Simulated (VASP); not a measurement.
Mg3Sb2:

```
Sb Mg
1.0
     4.61235    0.00000    0.00000
    -2.30617    3.99441    0.00000
     0.00000    0.00000    7.29197
Sb Mg
2 3
Direct
  0.66667 0.33333 0.76500
  0.33333 0.66667 0.23500
  0.00000 0.00000 0.00000
  0.66667 0.33333 0.37000
  0.33333 0.66667 0.63000
```

This cell differs from its parent crystal: volume scaled by 1.02.

Base run:

- Program: VASP 6.6.1
- Functional: PBEsol
- Potentials or basis: VASP PAW PBE potentials, release 64 (Sb, Mg)
- Cutoff: 600 eV
- k mesh: 7 × 7 × 4
- Occupations: fermi-dirac, width 0.05 eV
- Spin: no spin polarisation

Its results: band gap on the k mesh 0.32 eV, indirect (least direct gap 1.01 eV); pressure -1.2 GPa; largest force 0.408 eV/Å.

Task: The run is repeated on the same cell with these changes: functional from PBEsol to PBE. What comes out?

Result: Band gap on the k mesh 0.32 eV, indirect (least direct gap 1.06 eV); pressure 0.0 GPa; largest force 0.428 eV/Å.

PBE binds less tightly than PBEsol, so the same cell stands under more pressure.

Caveats: spin-orbit coupling is left out, which moves the levels of the heavy elements; the PAW data sets were made with another functional, which shifts forces and pressure a little (some runs).

A k mesh can miss the band edges.

Wall times with 5 atoms in the input: PBE single point, 46 s on one MPI rank of Intel Xeon 6975P-C (Granite Rapids); PBEsol single point, 72 s on one MPI rank of Intel Xeon Platinum 8175M (Skylake/Cascade Lake). Launch command: `mpirun -np 1 vasp_std > vasp.out`. The times give a sense of scale, and aren't a controlled comparison. The hosts were shared, so the times are rough.
